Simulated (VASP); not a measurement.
A run of VASP 6.6.1 is set up as follows.

File INCAR:

```
SYSTEM = Mg2O
PREC     = Accurate       ! precision mode
ENCUT    = 600            ! plane-wave cutoff, eV
EDIFF    = 1E-7           ! SCF threshold, eV
ISMEAR   = 0              ! smearing method
SIGMA    = 0.2            ! smearing width, eV
LREAL    = .False.        ! projectors in reciprocal space
LASPH    = .True.         ! aspherical terms in the spheres
NELM     = 120            ! most SCF steps
ALGO     = Normal         ! electronic algorithm
ISIF     = 3              ! what is computed and relaxed
LWAVE    = .False.        ! write WAVECAR
LCHARG   = .False.        ! write CHGCAR
GGA      = PE             ! functional
IBRION   = 2              ! ionic algorithm
NSW      = 36             ! ionic steps
EDIFFG   = -0.08          ! ionic threshold
GGA_COMPAT= .False.      
NELMIN   = 4
```

Contents of KPOINTS:

```
regular mesh
0
Gamma
  7 7 3
  0 0 0
```

The input POSCAR:

```
Mg2O
1.0
    3.0738857300      0.0000000000      0.0000000000
   -1.5369428600      2.6620631300      0.0000000000
    0.0000000000      0.0000000000      6.4416418300
Mg O
2 1
Direct
    0.0000000000      0.0000000000      0.2623364700
    0.0000000000      0.0000000000      0.7376635300
    0.0000000000      0.0000000000      0.0000000000
```

Potentials or basis: VASP PAW PBE potentials, release 64 (Mg, O).

Launch:

```console
$ cat potpaw_PBE.64/Mg/POTCAR potpaw_PBE.64/O/POTCAR > POTCAR
$ mpirun -np 1 vasp_std > vasp.out
```

Task: What does it give for the band gap on the k mesh?

Result: 0.25 eV (least direct gap 0.45 eV).

Task: Estimate the relaxed cell.

Result: a = 3.722 Å, b = 3.722 Å, c = 6.425 Å, α = 90.00°, β = 90.00°, γ = 120.00°.

Task: Estimate the relaxed volume.

Result: 25.70 Å³/atom.

Stress tensor (GPa, compression positive):
```
 0.07  0.00  0.00
 0.00  0.07  0.00
 0.00  0.00 -0.43
```

Caveat: the volume moved by over 15 % at a fixed basis, so the end points are rough. A k mesh can miss the band edges.

Run time: the PBE cell relaxation behind this (3 atoms in its input) took 83 s (wall time) on one MPI rank of Intel Xeon 8481C. The host was shared with other jobs, which can slow a run.
